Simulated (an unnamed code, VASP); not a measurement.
# BeB2N in VASP and in the unnamed code

```
Be B N
1.0
     3.53410   -1.55121    0.54476
     3.53410    1.55121    0.54476
    -0.56161    0.00000    2.64003
Be B N
1 2 1
Cartesian
  0.0000 0.0000 0.0000
  1.4862 0.7756 1.5924
  1.4862 -0.7756 1.5924
  3.2533 0.0000 1.8648
```

Alike in both runs: functional PBE; k mesh 8 × 8 × 4; occupations gaussian, width 0.1 eV; no spin polarisation.

The unnamed code relaxed the structure, and its values are those at the end. VASP's run is a single point on that final structure, the one shown.

|  | VASP | unnamed code |
| --- | --- | --- |
| version | VASP 6.6.1 | unnamed code |
| potentials or method | VASP PAW PBE potentials, release 64 (Be, B, N), cutoff 520 eV | scalar-relativistic, plane waves, PAW |
| valence electrons in the cell | 13 | 13 |

The unnamed code gave:

```
gap on the k mesh at the Fermi level (eV) : none
pressure (GPa)                            : 0.1
```

Task: Estimate VASP's values.

Result: gap on the k mesh at the Fermi level (eV): none; pressure (GPa): 0.0.

A gap of «none» marks a metal or a gap that the smearing closes.

The k mesh is coarse, so the values compare programs but aren't converged.

Time and hardware:

- unnamed code: 171 s of wall time on 1 thread of an Intel Xeon at 2.5 GHz (Skylake/Cascade Lake), started by `dft run input.yaml --threads 1 --pin off --max-ram 2560MiB --backend cpu --events-out ev --progress --plain --runs-dir out`.

Each run was timed once on a host shared with other jobs, which can slow it. The unnamed code's time covers its whole relaxation, of 40 steps. The unnamed code was a development build. These times show the scale of the cost.
